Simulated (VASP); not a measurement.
# BiSb in VASP: further runs

The runs below take BiSb through single point, with PBE+D3(BJ).

All numbers are computed with VASP 6.6.1; they aren't measurements. Logs are shortened: lines on timing, memory, paths and dates and some standing lists are left out, and cuts for length are marked.

### Step 1. The cell of the first run

The cell holds a slab with vacuum, 2 atoms: a = 4.351 Å, b = 4.351 Å, c = 28.000 Å, α = 90.00°, β = 90.00°, γ = 120.00°.

### Step 2. Single point, PBE+D3(BJ)

INCAR reads:

```
SYSTEM = BiSb
PREC = Accurate ; ENCUT = 400
EDIFF = 1E-6 ; ISMEAR = 0
SIGMA = 0.02 ; LREAL = .False.
LASPH = .True. ; NELM = 120
ALGO = Normal ; ISIF = 2
LWAVE = .False. ; LCHARG = .True.
LDIPOL = .True. ; IDIPOL = 3
DIPOL = 0.5 0.5 0.500 ; GGA = PE
IVDW = 12 ; LELF = .True.
LVHAR = .True. ; LVACPOTAV = .True.
NBANDS = 17 ; GGA_COMPAT = .False.
NELMDL = -8
```

KPOINTS reads:

```
regular mesh
0
Gamma
  9 9 1
  0 0 0
```

POSCAR reads:

```
BiSb
1.0
    4.3510000000      0.0000000000      0.0000000000
   -2.1755000000      3.7680765319      0.0000000000
    0.0000000000      0.0000000000     28.0000000000
Sb Bi
1 1
Direct
    0.3333333333      0.6666666667      0.5000000000
    0.6666666667      0.3333333333      0.5000000000
```

Potentials or basis: VASP PAW PBE potentials, release 64 (Sb, Bi_d).

Started as:

```sh
$ cat potpaw_PBE.64/Sb/POTCAR potpaw_PBE.64/Bi_d/POTCAR > POTCAR
$ mpirun -np 1 vasp_std > vasp.out
```

OUTCAR:

```text
SYSTEM = BiSb
   PREC = Accurate
   ENCUT = 400
   EDIFF = 1E-6
   ISMEAR = 0
   LREAL = .False.
   LASPH = .True.
   NELM = 120
   ISIF = 2
   GGA = PE
   IVDW = 12
   NELMDL = -8
 IVDW          = 12

 ion  position               nearest neighbor table
   1  0.333  0.667  0.500-   2 2.51   2 2.51   2 2.51
   2  0.667  0.333  0.500-   1 2.51   1 2.51   1 2.51

  LATTYP: Found a hexagonal cell.
 ALAT       =     4.3510000000
 C/A-ratio  =     6.4353022294

  Lattice vectors:

 A1 = (   4.3510000000,   0.0000000000,   0.0000000000)
 A2 = (  -2.1755000000,   3.7680765319,   0.0000000000)
 A3 = (   0.0000000000,   0.0000000000,  28.0000000000)

Analysis of symmetry for initial positions (statically):
=====================================================================
 Subroutine PRICEL returns:
 Original cell was already a primitive cell.

 Routine SETGRP: Setting up the symmetry group for a
 hexagonal supercell.

 Subroutine GETGRP returns: Found 12 space group operations
 (whereof 12 operations were pure point group operations)
 out of a pool of 24 trial point group operations.

The static configuration has the point symmetry D_3h.

Analysis of symmetry for dynamics (positions and initial velocities):
=====================================================================
 Subroutine PRICEL returns:
 Original cell was already a primitive cell.

 Routine SETGRP: Setting up the symmetry group for a
 hexagonal supercell.

 Subroutine GETGRP returns: Found 12 space group operations
 (whereof 12 operations were pure point group operations)
 out of a pool of 24 trial point group operations.

The dynamic configuration has the point symmetry D_3h.

 Subroutine INISYM returns: Found 12 space group operations
 (whereof 12 operations are pure point group operations),
 and found     1 'primitive' translations

----------------------------------------------------------------------------------------

                                     Primitive cell

  volume of cell :     459.0572

  direct lattice vectors                    reciprocal lattice vectors
     4.351000000  0.000000000  0.000000000     0.229832222  0.132693696  0.000000000
    -2.175500000  3.768076532  0.000000000     0.000000000  0.265387391  0.000000000
     0.000000000  0.000000000 28.000000000     0.000000000  0.000000000  0.035714286

  length of vectors
     4.351000000  4.351000000 28.000000000     0.265387391  0.265387391  0.035714286

  position of ions in fractional coordinates (direct lattice)
     0.333333333  0.666666667  0.500000000
     0.666666667  0.333333333  0.500000000

  ion indices of the primitive-cell ions
   primitive index   ion index
                 1           1
                 2           2

----------------------------------------------------------------------------------------

 KPOINTS: regular mesh

Automatic generation of k-mesh.
 Grid dimensions read from file:
 generate k-points for:    9    9    1

 Generating k-lattice:

  Cartesian coordinates                     Fractional coordinates (reciprocal lattice)
     0.025536914  0.014743744  0.000000000     0.111111111  0.000000000  0.000000000
     0.000000000  0.029487488  0.000000000     0.000000000  0.111111111  0.000000000
     0.000000000  0.000000000  0.035714286     0.000000000  0.000000000  1.000000000

  Length of vectors
     0.029487488  0.029487488  0.035714286

  Shift w.r.t. Gamma in fractional coordinates (k-lattice)
     0.000000000  0.000000000  0.000000000

 Subroutine IBZKPT returns following result:
 ===========================================

 Found     12 irreducible k-points:

 Following reciprocal coordinates:
            Coordinates               Weight
  0.000000  0.000000  0.000000      1.000000
  0.111111  0.000000  0.000000      6.000000
  0.222222  0.000000  0.000000      6.000000
  0.333333  0.000000  0.000000      6.000000
  0.444444  0.000000  0.000000      6.000000
  0.111111  0.111111  0.000000      6.000000
  0.222222  0.111111  0.000000     12.000000
  0.333333  0.111111  0.000000     12.000000
  0.444444  0.111111  0.000000      6.000000
  0.222222  0.222222  0.000000      6.000000
  0.333333  0.222222  0.000000     12.000000
  0.333333  0.333333  0.000000      2.000000
   k-points           NKPTS =     12   k-points in BZ     NKDIM =     12   number of bands    NBANDS=     17
   number of dos      NEDOS =    301   number of ions     NIONS =      2
   total plane-waves  NPLWV = 150528
   dimension x,y,z NGX =    28 NGY =   28 NGZ =  192
   dimension x,y,z NGXF=    56 NGYF=   56 NGZF=  384
   ions per type =               1   1
   NGX,Y,Z   is equivalent  to a cutoff of  10.70, 10.70, 11.40 a.u.
   NGXF,Y,Z  is equivalent  to a cutoff of  21.40, 21.40, 22.80 a.u.
 SYSTEM =  BiSb
   PREC   = accura    normal or accurate (medium, high low for compatibility)
   ISTART =      0    job   : 0-new  1-cont  2-samecut
   ICHARG =      2    charge: 1-file 2-atom 10-const
   ISPIN  =      1    spin polarized calculation?
   LNONCOLLINEAR =      F non collinear calculations
   LSORBIT =      F    spin-orbit coupling
   LASPH  =      T    aspherical Exc in radial PAW
   ENCUT  =  400.0 eV  29.40 Ry    5.42 a.u.   7.10  7.10 45.66*2*pi/ulx,y,z
   NELM   =    120;   NELMIN=  2; NELMDL= -8     # of ELM steps
   EDIFF  = 0.1E-05   stopping-criterion for ELM
   LREAL  =      F    real-space projection
[... 7 lines left out ...]
   TEBEG  =    0.0;   TEEND  =   0.0 temperature during run
   PSTRESS=    0.0 pullay stress
   NELECT =      20.0000    total number of electrons
   NUPDOWN=      -1.0000    fix difference up-down
   EMIN   =  10.00;   EMAX   =-10.00  energy-range for DOS
   EFERMI =   0.00;   METHOD = LEGACY
   ISMEAR =     0;   SIGMA  =   0.02  broadening in eV -4-tet -1-fermi 0-gaus
   EFERMI_NEDOS =   21; number of points for ismear=-14 and -15
   IALGO  =     38    algorithm
   IMIX   =      4    mixing-type and parameters
     AMIX     =   0.40;   BMIX     =  1.00
     AMIX_MAG =   1.60;   BMIX_MAG =  1.00
  volume/ion in A,a.u.               =     229.53      1548.94
  Fermi-wavevector in a.u.,A,eV,Ry     =   0.576053  1.088583  4.514920  0.331837
  Thomas-Fermi vector in A             =   1.618397
   LORBIT       =      0    0 simple, 1 ext, 2 COOP (PROOUT), +10 PAW based schemes
   GGA     = PE    functional components
   LHFCALC =     F    Hartree Fock is set to
   AEXX    =    0.0000 exact exchange contribution
   IVDW    =    12    specifies the selected vdW correction
   LEPSILON=     F    determine dielectric tensor
   LRPA    =     F    only Hartree local field effects (RPA)
 non-spin polarized calculation
 Gauss-broadening in eV      SIGMA  =   0.02
  energy-cutoff  :      400.00
  volume of cell :      459.06
 maximum number of plane-waves:      8397
   NGX = 15   NGY = 15   NGZ = 91

 number of electron      19.9999990 magnetization

 dipolmoment           0.000000      0.000000      0.000000 electrons x Angstroem

 Free energy of the ion-electron system (eV)
  ---------------------------------------------------
  ext. energy  EPLUGINS =         0.00000000
  ---------------------------------------------------
  free energy    TOTEN  =        -4.02210988 eV

  energy without entropy =       -4.02190782  energy(sigma->0) =       -4.02200885

 E-fermi :  -2.5178     XC(G=0):  -1.6899

 val. band max:       -2.5509965812   @ k =   0.2222   0.1111   0.0000
 cond. band min:      -2.4883663091   @ k =   0.4444   0.0000   0.0000
 fundamental gap:      0.0626302721
 Fermi energy:        -2.5177702195

 k-point     1 :       0.0000    0.0000    0.0000
  band No.  band energies     occupation
      1     -25.8450      2.00000
      2     -25.8450      2.00000
      3     -25.6696      2.00000
      4     -25.5821      2.00000
      5     -25.5821      2.00000
      6     -16.7199      2.00000
[... 9 lines left out ...]
     16       1.5505      0.00000
     17       1.9726      0.00000

 k-point     2 :       0.1111    0.0000    0.0000
  band No.  band energies     occupation
      1     -25.8461      2.00000
      2     -25.8394      2.00000
      3     -25.6647      2.00000
      4     -25.5835      2.00000
      5     -25.5822      2.00000
      6     -16.5977      2.00000
[... 9 lines left out ...]
     16       1.6827      0.00000
     17       2.1091      0.00000

 k-point     3 :       0.2222    0.0000    0.0000
  band No.  band energies     occupation
      1     -25.8492      2.00000
      2     -25.8252      2.00000
      3     -25.6521      2.00000
      4     -25.5869      2.00000
      5     -25.5823      2.00000
      6     -16.2386      2.00000
[... 9 lines left out ...]
     16       2.0756      0.00000
     17       2.4759      0.00000

 k-point     4 :       0.3333    0.0000    0.0000
  band No.  band energies     occupation
      1     -25.8527      2.00000
      2     -25.8090      2.00000
      3     -25.6378      2.00000
      4     -25.5907      2.00000
      5     -25.5825      2.00000
      6     -15.6827      2.00000
[... 9 lines left out ...]
     16       2.9723      0.00000
     17       3.0843      0.00000
[... 103 lines left out ...]
      1     -25.8546      2.00000
      2     -25.7997      2.00000
      3     -25.6332      2.00000
      4     -25.5915      2.00000
      5     -25.5835      2.00000
      6     -15.3629      2.00000
[... 9 lines left out ...]
     16       3.1196      0.00000
     17       3.6062      0.00000

 k-point    11 :       0.3333    0.2222    0.0000
  band No.  band energies     occupation
      1     -25.8566      2.00000
      2     -25.7899      2.00000
      3     -25.6275      2.00000
      4     -25.5929      2.00000
      5     -25.5841      2.00000
      6     -14.8181      2.00000
[... 9 lines left out ...]
     16       3.8121      0.00000
     17       4.0294      0.00000

 k-point    12 :       0.3333    0.3333    0.0000
  band No.  band energies     occupation
      1     -25.8574      2.00000
      2     -25.7855      2.00000
      3     -25.6263      2.00000
      4     -25.5929      2.00000
      5     -25.5847      2.00000
      6     -14.5502      2.00000
[... 9 lines left out ...]
     16       3.4181      0.00000
     17       4.4583      0.00000

------------------------ aborting loop because EDIFF is reached ----------------------------------------

 Edisp (eV)   -0.44278

 E8    (eV) :    -0.2273

  FORCE on cell =-STRESS in cart. coord.  units (eV):
  Direction    XX          YY          ZZ          XY          YZ          ZX
  --------------------------------------------------------------------------------------
  -------------------------------------------------------------------------------------
  Total      20.59488    20.59488    -0.02811     0.00000     0.00000     0.00000
  in kB      71.87918    71.87918    -0.09811     0.00000     0.00000     0.00000
  external pressure =       47.89 kB  Pullay stress =        0.00 kB

 VOLUME and BASIS-vectors are now :
 -----------------------------------------------------------------------------
  energy-cutoff  :      400.00
  volume of cell :      459.06
      direct lattice vectors                 reciprocal lattice vectors
     4.351000000  0.000000000  0.000000000     0.229832222  0.132693696  0.000000000
    -2.175500000  3.768076532  0.000000000     0.000000000  0.265387391  0.000000000
     0.000000000  0.000000000 28.000000000     0.000000000  0.000000000  0.035714286

 POSITION                                       TOTAL-FORCE (eV/Angst)
 -----------------------------------------------------------------------------------
     -0.00000      2.51205     14.00000         0.000000      0.000000      0.000000
      2.17550      1.25603     14.00000         0.000000     -0.000000      0.000000
 -----------------------------------------------------------------------------------
    total drift:                                0.000002     -0.000001      0.000000

  FREE ENERGIE OF THE ION-ELECTRON SYSTEM (eV)
  ---------------------------------------------------
  free  energy   TOTEN  =        -4.4648919745 eV

  energy  without entropy=       -4.4646899169  energy(sigma->0) =       -4.46479095

 vacuum level on the upper side and lower side of the slab         1.533         1.533
```

It took 4.2 min on 1 thread of Intel Xeon (Emerald Rapids), shared host; peak memory 0.38 GiB.

Results:

* Free energy: -4.4649 eV
* Band gap on the k mesh: zero (bands 10 and 11 overlap by 0.69 eV)
* Dispersion energy per atom: -0.221 eV

Caveat: spin-orbit coupling is left out, which moves the levels of the heavy elements.

[end of part 1 of 2]

The gap in the log of VASP goes by the Fermi energy; the results here count the filled bands.